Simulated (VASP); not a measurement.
RbCdAuC6N6, 15 atoms in the cell. The structure is cubic, space group F-43m (No. 216). Conventional cell: a = 11.466 Å, b = 11.466 Å, c = 11.466 Å, α = 90.00°, β = 90.00°, γ = 90.00°. Rb (site symmetry -43m) has 12 N at 4.09 Å and 12 C at 4.10 Å and 4 Cd at 4.97 Å and 4 Au at 4.97 Å within 5.4 Å. Within 3.1 Å of Cd (site symmetry -43m) lie 6 N at 2.34 Å. C (site symmetry 2mm) has 1 N at 1.17 Å within 1.6 Å. Within 2.9 Å of Au (site symmetry -43m) lie 6 C at 2.22 Å. Within 1.6 Å of N (site symmetry 2mm) lie 1 C at 1.17 Å. 

| Property | Result |
| --- | --- |
| Program | VASP 6.6.1 |
| Task | single point |
| Functional | PBE |
| Potentials or basis | VASP PAW PBE potentials, release 64 (Rb_sv, Cd, C, Au, N) |
| Cutoff | 520 eV |
| k mesh | 4 × 4 × 4 |
| Occupations | gaussian, width 0.1 eV |
| Spin | collinear spin |
| Starting moments | [0.0, 0.0, 0.0, 0.0, 0.0, 0.0, 0.0, 0.0, 1.0, 0.0, 0.0, 0.0, 0.0, 0.0, 0.0] μB |
| Dipole correction | no |
| Further INCAR settings | LREAL = Auto; ALGO = Normal; EDIFF = 1e-06; NBANDS = 60 |

Potentials or basis: VASP PAW PBE potentials, release 64 (Rb_sv, Cd, C, Au, N).

Command:

```bash
$ cat potpaw_PBE.64/Rb_sv/POTCAR potpaw_PBE.64/Cd/POTCAR potpaw_PBE.64/C/POTCAR potpaw_PBE.64/Au/POTCAR potpaw_PBE.64/N/POTCAR > POTCAR
$ mpirun -np 1 vasp_std > vasp.out
```

Hardware: 1 thread of Intel Xeon 8481C (shared host).

Task: How long does it take, and how much memory?

Result: Run time: 14 min on 1 thread of Intel Xeon 8481C (shared host), peak memory 0.81 GiB. Counts: scf iterations 18, k points 8.
